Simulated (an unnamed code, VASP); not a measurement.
**One calculation of Si7C, two programs**

```
C Si
1.0
     0.00000   -2.55239   -2.55239
     2.56469    5.13672   -2.58433
     5.13604   -2.57591    2.57591
C Si
1 7
Direct
  0.75082 0.50165 0.24815
  0.49579 0.99158 0.47809
  0.24914 0.49828 0.75033
  0.00253 0.00505 0.01715
  0.80678 0.61356 0.97924
  0.59116 0.18233 0.19464
  0.30024 0.60048 0.39506
  0.05353 0.10706 0.68735
```

Alike in both runs: functional LDA; k mesh 6 × 6 × 4; occupations gaussian, width 0.1 eV; no spin polarisation.

The unnamed code relaxed the structure, and its values are those at the end. VASP's run is a single point on that final structure, the one shown.

|  | VASP | unnamed code |
| --- | --- | --- |
| version | VASP 6.6.1 | unnamed code |
| potentials or method | VASP PAW LDA potentials, release 64 (C, Si) | scalar-relativistic, plane waves, PAW |
| plane-wave cutoff (eV) | 600 | 420 |
| valence electrons in the cell | 32 | 32 |

VASP gave:

| Quantity | Value |
| --- | --- |
| gap on the k mesh at the Fermi level (eV) | none |
| pressure (GPa) | 0.1 |
| rms of the force components (eV/Å) | 0.005 |

Task: Which values does the unnamed code return?

Result: gap on the k mesh at the Fermi level (eV): none; pressure (GPa): 0.0; rms of the force components (eV/Å): 0.002.

The unnamed code warns that its potentials were made for another functional, while VASP's fit it. LDA's correlation is that of Perdew and Zunger in VASP and of Perdew and Wang (1992) in the unnamed code. A gap of «none» marks a metal or a gap that the smearing closes.

How long it took:

- unnamed code: 20 s of wall time on 4 threads of an Intel Xeon Platinum 8488C (Sapphire Rapids), started by `dft run input.yaml --threads 4 --pin off --max-ram 12288MiB --backend cpu --events-out ev --progress --plain --runs-dir out`.

Each time is that of a single run on a shared host, so it is rough. The unnamed code's time covers its whole relaxation, of 7 steps. The unnamed code was a development build.
